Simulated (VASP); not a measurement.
# Li27TeCl26 (a cell with a defect) in VASP: electric field gradients with PBE

Aim: the electric field gradients of Li27TeCl26 (a cell with a defect) with PBE.

All numbers are computed with VASP 6.6.1; they aren't measurements. Logs are shortened: lines on timing, memory, paths and dates and some standing lists are left out, and cuts for length are marked.

**1. The cell of the first run**

The cell holds a defect, 54 atoms: a = 10.785 Å, b = 10.785 Å, c = 10.785 Å, α = 60.00°, β = 60.00°, γ = 60.00°.

**2. Electric field gradients, PBE**

File INCAR:

```
SYSTEM = Li27TeCl26
PREC = Accurate
ENCUT = 520
EDIFF = 1E-8
ISMEAR = -1
SIGMA = 0.01
LREAL = Auto
LASPH = .True.
NELM = 100
ALGO = Normal
ISIF = 2
LWAVE = .False.
LCHARG = .False.
GGA = PE
LEFG = .True.
ISYM = 0
NBANDS = 168
LUSENCCL = .False.
```

File KPOINTS:

```
regular mesh
0
Gamma
  2 2 2
  0 0 0
```

File POSCAR:

```
Li27TeCl26
1.0
    0.0000000000      7.6263670170      7.6263670170
    7.6263670170      0.0000000000      7.6263670170
    7.6263670170      7.6263670170      0.0000000000
Li Te Cl
27 1 26
Direct
    0.0000000000      0.0000000000      0.0000000000
    0.0000000000      0.0000000000      0.3333333333
    0.0000000000      0.0000000000      0.6666666667
    0.0000000000      0.3333333333      0.0000000000
    0.0000000000      0.3333333333      0.3333333333
    0.0000000000      0.3333333333      0.6666666667
    0.0000000000      0.6666666667      0.0000000000
    0.0000000000      0.6666666667      0.3333333333
    0.0000000000      0.6666666667      0.6666666667
    0.3333333333      0.0000000000      0.0000000000
    0.3333333333      0.0000000000      0.3333333333
    0.3333333333      0.0000000000      0.6666666667
    0.3333333333      0.3333333333      0.0000000000
    0.3333333333      0.3333333333      0.3333333333
    0.3333333333      0.3333333333      0.6666666667
    0.3333333333      0.6666666667      0.0000000000
    0.3333333333      0.6666666667      0.3333333333
    0.3333333333      0.6666666667      0.6666666667
    0.6666666667      0.0000000000      0.0000000000
    0.6666666667      0.0000000000      0.3333333333
    0.6666666667      0.0000000000      0.6666666667
    0.6666666667      0.3333333333      0.0000000000
    0.6666666667      0.3333333333      0.3333333333
    0.6666666667      0.3333333333      0.6666666667
    0.6666666667      0.6666666667      0.0000000000
    0.6666666667      0.6666666667      0.3333333333
    0.6666666667      0.6666666667      0.6666666667
    0.1666666667      0.1666666667      0.1666666667
    0.1666666667      0.1666666667      0.5000000000
    0.1666666667      0.1666666667      0.8333333333
    0.1666666667      0.5000000000      0.1666666667
    0.1666666667      0.5000000000      0.5000000000
    0.1666666667      0.5000000000      0.8333333333
    0.1666666667      0.8333333333      0.1666666667
    0.1666666667      0.8333333333      0.5000000000
    0.1666666667      0.8333333333      0.8333333333
    0.5000000000      0.1666666667      0.1666666667
    0.5000000000      0.1666666667      0.5000000000
    0.5000000000      0.1666666667      0.8333333333
    0.5000000000      0.5000000000      0.1666666667
    0.5000000000      0.5000000000      0.5000000000
    0.5000000000      0.5000000000      0.8333333333
    0.5000000000      0.8333333333      0.1666666667
    0.5000000000      0.8333333333      0.5000000000
    0.5000000000      0.8333333333      0.8333333333
    0.8333333333      0.1666666667      0.1666666667
    0.8333333333      0.1666666667      0.5000000000
    0.8333333333      0.1666666667      0.8333333333
    0.8333333333      0.5000000000      0.1666666667
    0.8333333333      0.5000000000      0.5000000000
    0.8333333333      0.5000000000      0.8333333333
    0.8333333333      0.8333333333      0.1666666667
    0.8333333333      0.8333333333      0.5000000000
    0.8333333333      0.8333333333      0.8333333333
```

Potentials or basis: VASP PAW PBE potentials, release 64 (Li_sv, Te, Cl).

Launch:

```bash
cat potpaw_PBE.64/Li_sv/POTCAR potpaw_PBE.64/Te/POTCAR potpaw_PBE.64/Cl/POTCAR > POTCAR
mpirun -np 1 vasp_std > vasp.out
```

OUTCAR:

```text
SYSTEM = Li27TeCl26
   PREC = Accurate
   ENCUT = 520
   EDIFF = 1E-8
   ISMEAR = -1
   LREAL = Auto
   LASPH = .True.
   NELM = 100
   ISIF = 2
   GGA = PE
   ISYM = 0

 ion  position               nearest neighbor table
   1  0.000  0.000  0.000-  30 2.54  34 2.54  36 2.54  46 2.54  48 2.54  52 2.54
   2  0.000  0.000  0.333-  34 2.54  46 2.54  35 2.54  28 2.54  47 2.54  53 2.54
   3  0.000  0.000  0.667-  36 2.54  48 2.54  29 2.54  47 2.54  35 2.54  54 2.54
   4  0.000  0.333  0.000-  30 2.54  46 2.54  33 2.54  28 2.54  49 2.54  51 2.54
   5  0.000  0.333  0.333-  28 2.54  47 2.54  49 2.54  29 2.54  31 2.54  50 2.54
   6  0.000  0.333  0.667-  29 2.54  30 2.54  48 2.54  51 2.54  50 2.54  32 2.54
[... 46 lines left out ...]
  53  0.833  0.833  0.500-  27 2.54  20 2.54   8 2.54   2 2.54  21 2.54   9 2.54
  54  0.833  0.833  0.833-   9 2.54  21 2.54  25 2.54  19 2.54   7 2.54   3 2.54

IMPORTANT INFORMATION: All symmetrisations will be switched off!
NOSYMM: (Re-)initialisation of all symmetry stuff for point group C_1.

----------------------------------------------------------------------------------------

                                     Primitive cell

  volume of cell :     887.1215

  direct lattice vectors                    reciprocal lattice vectors
     0.000000000  7.626367017  7.626367017    -0.065562016  0.065562016  0.065562016
     7.626367017  0.000000000  7.626367017     0.065562016 -0.065562016  0.065562016
     7.626367017  7.626367017  0.000000000     0.065562016  0.065562016 -0.065562016

  length of vectors
    10.785311667 10.785311667 10.785311667     0.113556744  0.113556744  0.113556744

  position of ions in fractional coordinates (direct lattice)
     0.000000000  0.000000000  0.000000000
     0.000000000  0.000000000  0.333333333
     0.000000000  0.000000000  0.666666667
     0.000000000  0.333333333  0.000000000
     0.000000000  0.333333333  0.333333333
     0.000000000  0.333333333  0.666666667
[... 46 lines left out ...]
     0.833333333  0.833333333  0.500000000
     0.833333333  0.833333333  0.833333333

  ion indices of the primitive-cell ions
   primitive index   ion index
                 1           1
                 2           2
                 3           3
                 4           4
                 5           5
                 6           6
[... 46 lines left out ...]
                53          53
                54          54

----------------------------------------------------------------------------------------

 KPOINTS: regular mesh

Automatic generation of k-mesh.
 Grid dimensions read from file:
 generate k-points for:    2    2    2

 Generating k-lattice:

  Cartesian coordinates                     Fractional coordinates (reciprocal lattice)
    -0.032781008  0.032781008  0.032781008     0.500000000  0.000000000  0.000000000
     0.032781008 -0.032781008  0.032781008     0.000000000  0.500000000  0.000000000
     0.032781008  0.032781008 -0.032781008     0.000000000  0.000000000  0.500000000

  Length of vectors
     0.056778372  0.056778372  0.056778372

  Shift w.r.t. Gamma in fractional coordinates (k-lattice)
     0.000000000  0.000000000  0.000000000

 Subroutine IBZKPT returns following result:
 ===========================================

 Found      8 irreducible k-points:

 Following reciprocal coordinates:
            Coordinates               Weight
  0.000000  0.000000  0.000000      1.000000
  0.500000  0.000000  0.000000      1.000000
  0.000000  0.500000  0.000000      1.000000
  0.000000  0.000000  0.500000      1.000000
  0.500000  0.500000  0.500000      1.000000
  0.500000  0.500000  0.000000      1.000000
[... 19 lines left out ...]
   NELM   =    100;   NELMIN=  2; NELMDL= -5     # of ELM steps
   EDIFF  = 0.1E-07   stopping-criterion for ELM
   LREAL  =      T    real-space projection
   EDIFFG = 0.1E-06   stopping-criterion for IOM
   NSW    =      0    number of steps for IOM
   IBRION =     -1    ionic relax: 0-MD 1-quasi-New 2-CG
   NFREE  =      0    steps in history (QN), initial steepest desc. (CG)
   ISIF   =      2    stress and relaxation
   ISYM   =      0    0-nonsym 1-usesym 2-fastsym
   POTIM  = 0.5000    time-step for ionic-motion
   TEBEG  =    0.0;   TEEND  =   0.0 temperature during run
   PSTRESS=    0.0 pullay stress
   NELECT =     269.0000    total number of electrons
   NUPDOWN=      -1.0000    fix difference up-down
   EMIN   =  10.00;   EMAX   =-10.00  energy-range for DOS
   EFERMI =   0.00;   METHOD = LEGACY
   ISMEAR =    -1;   SIGMA  =   0.01  broadening in eV -4-tet -1-fermi 0-gaus
   EFERMI_NEDOS =   21; number of points for ismear=-14 and -15
   IALGO  =     38    algorithm
   IMIX   =      4    mixing-type and parameters
     AMIX     =   0.40;   BMIX     =  1.00
     AMIX_MAG =   1.60;   BMIX_MAG =  1.00
  volume/ion in A,a.u.               =      16.43       110.86
  Fermi-wavevector in a.u.,A,eV,Ry     =   1.099844  2.078404 16.458390  1.209658
  Thomas-Fermi vector in A             =   2.236246
   LORBIT       =      0    0 simple, 1 ext, 2 COOP (PROOUT), +10 PAW based schemes
   GGA     = PE    functional components
[... 5 lines left out ...]
 non-spin polarized calculation
  energy-cutoff  :      520.00
  volume of cell :      887.12
 maximum number of plane-waves:     23973
   NGX = 41   NGY = 41   NGZ = 41

 number of electron     268.9999999 magnetization

 Free energy of the ion-electron system (eV)
  ---------------------------------------------------
  ext. energy  EPLUGINS =         0.00000000
  ---------------------------------------------------
  free energy    TOTEN  =      -195.71358326 eV

  energy without entropy =     -195.70468081  energy(sigma->0) =     -195.70913203

 E-fermi :   2.3963     XC(G=0):  -8.9097

 val. band max:        2.3777588820   @ k =   0.0000   0.5000   0.0000
 cond. band min:       2.4318501867   @ k =   0.0000   0.0000   0.0000
 fundamental gap:      0.0540913047
 Fermi energy:         2.3963056016

 k-point     1 :       0.0000    0.0000    0.0000
  band No.  band energies     occupation
      1     -42.5416      2.00000
      2     -42.5414      2.00000
      3     -42.5405      2.00000
      4     -42.5405      2.00000
      5     -42.5404      2.00000
      6     -42.5404      2.00000
[... 1181 lines left out ...]
    145       8.8360      0.00000
    146       8.8386      0.00000
 [bands above 146 left out]

------------------------ aborting loop because EDIFF is reached ----------------------------------------

  FORCE on cell =-STRESS in cart. coord.  units (eV):
  Direction    XX          YY          ZZ          XY          YZ          ZX
  --------------------------------------------------------------------------------------
  -------------------------------------------------------------------------------------
  Total       12.4693148     12.4693231     12.4693224      0.0011651      0.0011619      0.0011720
  in kB       22.5200873     22.5201023     22.5201010      0.0021042      0.0020984      0.0021166
  external PRESSURE =      22.5200969 kB  Pullay stress =       0.0000000 kB

 VOLUME and BASIS-vectors are now :
 -----------------------------------------------------------------------------
  energy-cutoff  :      520.00
  volume of cell :      887.12
      direct lattice vectors                 reciprocal lattice vectors
     0.000000000  7.626367017  7.626367017    -0.065562016  0.065562016  0.065562016
     7.626367017  0.000000000  7.626367017     0.065562016 -0.065562016  0.065562016
     7.626367017  7.626367017  0.000000000     0.065562016  0.065562016 -0.065562016

 POSITION                                       TOTAL-FORCE (eV/Angst)
 -----------------------------------------------------------------------------------
      0.00000      0.00000      0.00000        -0.000214     -0.000214     -0.000214
      2.54212      2.54212      0.00000        -0.000945     -0.000946     -0.742304
      5.08424      5.08424      0.00000         0.000779      0.000779     -0.000213
      2.54212      0.00000      2.54212        -0.000945     -0.742306     -0.000946
      5.08424      2.54212      2.54212         0.741064      0.000718      0.000718
      7.62637      5.08424      2.54212         0.004096     -0.003526     -0.000515
[... 46 lines left out ...]
     10.16849     10.16849     12.71061         0.000080      0.000080     -0.004233
     12.71061     12.71061     12.71061         0.000901      0.000900      0.000901
 -----------------------------------------------------------------------------------
    total drift:                               -0.001051     -0.001045     -0.001059

  FREE ENERGIE OF THE ION-ELECTRON SYSTEM (eV)
  ---------------------------------------------------
  free  energy   TOTEN  =      -195.7135832587 eV

  energy  without entropy=     -195.7046808109  energy(sigma->0) =     -195.70913203

 Electric field gradients (V/A^2)
---------------------------------------------------------------------
 ion       V_xx      V_yy      V_zz      V_xy      V_xz      V_yz
---------------------------------------------------------------------
   1      -0.000    -0.000     0.000     0.005     0.005     0.005
   2      -0.041    -0.041     0.081     0.009     0.004     0.004
   3      -0.001    -0.001     0.003     0.007     0.006     0.006
   4      -0.041     0.081    -0.041     0.004     0.009     0.004
   5       0.075    -0.038    -0.038     0.005     0.005    -0.000
   6      -0.006    -0.000     0.006     0.023     0.006    -0.000
[... 46 lines left out ...]
  53       0.105     0.105    -0.210    -0.001     0.000     0.000
  54      -0.000     0.000     0.000    -0.079    -0.079    -0.079
---------------------------------------------------------------------

 Electric field gradients after diagonalization (V/A^2)
 (convention: |V_zz| > |V_xx| > |V_yy|)
----------------------------------------------------------------------
 ion       V_xx      V_yy      V_zz     asymmetry (V_yy - V_xx)/ V_zz
----------------------------------------------------------------------
   1      -0.005    -0.005     0.011       0.000
   2      -0.049    -0.032     0.082       0.210
   3      -0.008    -0.004     0.012       0.292
   4      -0.049    -0.032     0.082       0.210
   5      -0.039    -0.037     0.076       0.018
   6       0.021     0.006    -0.027       0.545
[... 46 lines left out ...]
  53       0.106     0.105    -0.210       0.005
  54       0.079     0.079    -0.158       0.000
----------------------------------------------------------------------

           NMR quadrupolar parameters

 Cq : quadrupolar parameter    Cq=e*Q*V_zz/h
 eta: asymmetry parameters     (V_yy - V_xx)/ V_zz
 Q  : nuclear electric quadrupole moment in mb (millibarn)
----------------------------------------------------------------------
 ion       Cq(MHz)       eta       Q (mb)
----------------------------------------------------------------------
   1       0.000       0.000       1.000
   2       0.000       0.210       1.000
   3       0.000       0.292       1.000
   4       0.000       0.210       1.000
   5       0.000       0.018       1.000
   6      -0.000       0.545       1.000
[... 46 lines left out ...]
  53      -0.001       0.005       1.000
  54      -0.000       0.000       1.000
----------------------------------------------------------------------
```

Run time: 5.3 min. Hardware: 1 × NVIDIA H100 80GB with 1 thread of Intel Xeon Platinum 8481C at 2.70GHz (Sapphire Rapids), shared host; peak memory 2.1 GiB.

Results:

```yaml
Free_energy: -195.7136 eV
Largest_force: 0.742 eV/Å
Band_gap_on_the_k_mesh: zero (an odd number of electrons rules out a gap without spin polarisation)
Largest_electric_field_gradient_by_atom: Li +0.0, +0.1, -0.0 (each value once); Te +0.0; Cl +7.8, -0.2 (each value once) V/Å²
```

Forces on the atoms (eV/Å):
```
Li   0.000  0.000  0.000
Li  -0.001 -0.001 -0.742
Li   0.001  0.001  0.000
Li  -0.001 -0.742 -0.001
Li   0.741  0.001  0.001
Li   0.004 -0.004 -0.001
Li   0.001  0.000  0.001
Li   0.004 -0.001 -0.004
Li   0.001 -0.005 -0.005
Li  -0.742 -0.001 -0.001
Li   0.001  0.741  0.001
Li  -0.004  0.004 -0.001
Li   0.001  0.001  0.741
Li   0.000  0.000  0.000
Li   0.000  0.000 -0.001
Li  -0.004 -0.001  0.004
Li   0.000 -0.001  0.000
Li   0.002  0.004  0.004
Li   0.000  0.001  0.001
Li  -0.001  0.004 -0.004
Li  -0.005  0.001 -0.005
Li  -0.001 -0.004  0.004
Li  -0.001  0.000  0.000
Li   0.004  0.002  0.004
Li  -0.005 -0.005  0.001
Li   0.004  0.004  0.002
Li   0.001  0.001  0.001
Te   0.000  0.000  0.000
Cl   0.112  0.112  0.000
Cl  -0.112 -0.112  0.000
Cl   0.112  0.000  0.112
Cl  -0.001  0.001  0.001
Cl   0.000 -0.112  0.112
Cl  -0.112  0.000 -0.112
Cl   0.000  0.112 -0.112
Cl   0.001 -0.001 -0.001
Cl   0.000  0.112  0.112
Cl   0.001 -0.001  0.001
Cl  -0.112  0.000  0.112
Cl   0.001  0.001 -0.001
Cl  -0.001 -0.001 -0.001
Cl   0.000  0.000  0.004
Cl  -0.112  0.112  0.000
Cl   0.000  0.004  0.000
Cl  -0.004  0.000  0.000
Cl   0.000 -0.112 -0.112
Cl   0.112  0.000 -0.112
Cl  -0.001  0.001 -0.001
Cl   0.112 -0.112  0.000
Cl   0.004  0.000  0.000
Cl   0.000 -0.004  0.000
Cl  -0.001 -0.001  0.001
Cl   0.000  0.000 -0.004
Cl   0.001  0.001  0.001
```

Electric field gradients, principal values (V/Å²):
| atom | least | middle | greatest (by size) |
| --- | --- | --- | --- |
| 1 Li | -0.005 | -0.005 | 0.011 |
| 2 Li | -0.032 | -0.049 | 0.082 |
| 3 Li | -0.004 | -0.008 | 0.012 |
| 4 Li | -0.032 | -0.049 | 0.082 |
| 5 Li | -0.037 | -0.039 | 0.076 |
| 6 Li | 0.006 | 0.021 | -0.027 |
| 7 Li | -0.004 | -0.008 | 0.012 |
| 8 Li | 0.006 | 0.021 | -0.027 |
| 9 Li | 0.004 | 0.017 | -0.021 |
| 10 Li | -0.032 | -0.049 | 0.082 |
| 11 Li | -0.037 | -0.039 | 0.076 |
| 12 Li | 0.006 | 0.021 | -0.027 |
| 13 Li | -0.037 | -0.039 | 0.076 |
| 14 Li | -0.001 | 0.001 | 0.001 |
| 15 Li | 0.000 | -0.006 | 0.006 |
| 16 Li | 0.006 | 0.021 | -0.027 |
| 17 Li | 0.000 | -0.006 | 0.006 |
| 18 Li | 0.005 | 0.013 | -0.018 |
| 19 Li | -0.004 | -0.008 | 0.012 |
| 20 Li | 0.006 | 0.021 | -0.027 |
| 21 Li | 0.004 | 0.017 | -0.021 |
| 22 Li | 0.006 | 0.021 | -0.027 |
| 23 Li | 0.000 | -0.006 | 0.006 |
| 24 Li | 0.005 | 0.013 | -0.018 |
| 25 Li | 0.004 | 0.017 | -0.021 |
| 26 Li | 0.005 | 0.013 | -0.018 |
| 27 Li | -0.002 | -0.002 | 0.003 |
| 28 Te | -0.006 | -0.007 | 0.013 |
| 29 Cl | -3.678 | -4.155 | 7.834 |
| 30 Cl | -3.679 | -4.155 | 7.834 |
| 31 Cl | -3.678 | -4.155 | 7.833 |
| 32 Cl | 0.077 | 0.079 | -0.156 |
| 33 Cl | -3.677 | -4.155 | 7.832 |
| 34 Cl | -3.679 | -4.155 | 7.834 |
| 35 Cl | -3.677 | -4.155 | 7.832 |
| 36 Cl | 0.078 | 0.080 | -0.158 |
| 37 Cl | -3.678 | -4.155 | 7.834 |
| 38 Cl | 0.077 | 0.079 | -0.156 |
| 39 Cl | -3.677 | -4.155 | 7.832 |
| 40 Cl | 0.077 | 0.079 | -0.156 |
| 41 Cl | 0.078 | 0.078 | -0.157 |
| 42 Cl | 0.103 | 0.108 | -0.210 |
| 43 Cl | -3.677 | -4.155 | 7.832 |
| 44 Cl | 0.103 | 0.108 | -0.210 |
| 45 Cl | 0.105 | 0.106 | -0.210 |
| 46 Cl | -3.679 | -4.155 | 7.834 |
| 47 Cl | -3.677 | -4.155 | 7.832 |
| 48 Cl | 0.078 | 0.080 | -0.158 |
| 49 Cl | -3.677 | -4.155 | 7.832 |
| 50 Cl | 0.103 | 0.108 | -0.210 |
| 51 Cl | 0.105 | 0.106 | -0.210 |
| 52 Cl | 0.078 | 0.080 | -0.158 |
| 53 Cl | 0.105 | 0.106 | -0.210 |
| 54 Cl | 0.079 | 0.079 | -0.158 |

Caveat: the cutoff is under 1.25 times the usual one of these potentials, so pressure, stress and relaxed cells hold a basis-set (Pulay) error; without QUAD_EFG the Cq values of the log hold for a quadrupole moment of 1 mb, not for the nuclei; spin-orbit coupling is left out, which moves the levels of the heavy elements; an odd number of electrons without spin polarisation forces a metal; a magnetic or distorted state may lie lower.

The gap in the log of VASP goes by the Fermi energy; the results here count the filled bands.